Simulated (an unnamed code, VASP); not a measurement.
Two plane-wave programs on SiC

```
CELL_PARAMETERS angstrom
0.00000 2.18000 2.18000
2.18000 0.00000 2.18000
2.18000 2.18000 0.00000
ATOMIC_POSITIONS crystal
Si 0.00000 0.00000 0.00000
C 0.25000 0.25000 0.25000
```

Alike in both runs: task relaxation of cell and atoms; functional LDA; k mesh 10 × 10 × 10; occupations gaussian, width 0.02 eV; no spin polarisation.

|  | VASP | unnamed code |
| --- | --- | --- |
| version | VASP 6.6.1 | unnamed code |
| potentials or method | VASP PAW LDA potentials, release 64 (Si, C), cutoff 600 eV | scalar-relativistic, plane waves, PAW |
| valence electrons in the cell | 8 | 8 |

The unnamed code gave:

- gap on the k mesh at the Fermi level, each at its own relaxed structure (eV): 1.30
- relaxed volume (Å³/atom): 10.14
- relaxed cell length with the largest relative difference (Å): 3.061

Which values does VASP return?

gap on the k mesh at the Fermi level, each at its own relaxed structure (eV): 1.29; relaxed volume (Å³/atom): 10.15; relaxed cell length with the largest relative difference (Å): 3.062.

LDA's correlation is that of Perdew and Zunger in VASP and of Perdew and Wang (1992) in the unnamed code.

Cost of the runs:

- unnamed code: 1.7 s of wall time on 4 threads of an Intel Xeon 6975P-C (Granite Rapids), started by `dft run input.yaml --threads 4 --pin off --max-ram 10240MiB --backend cpu --events-out ev --progress --plain --runs-dir out`.

Each run was timed once on a host shared with other jobs, which can slow it. The unnamed code's time covers its whole relaxation, of 7 steps. The unnamed code was a development build.
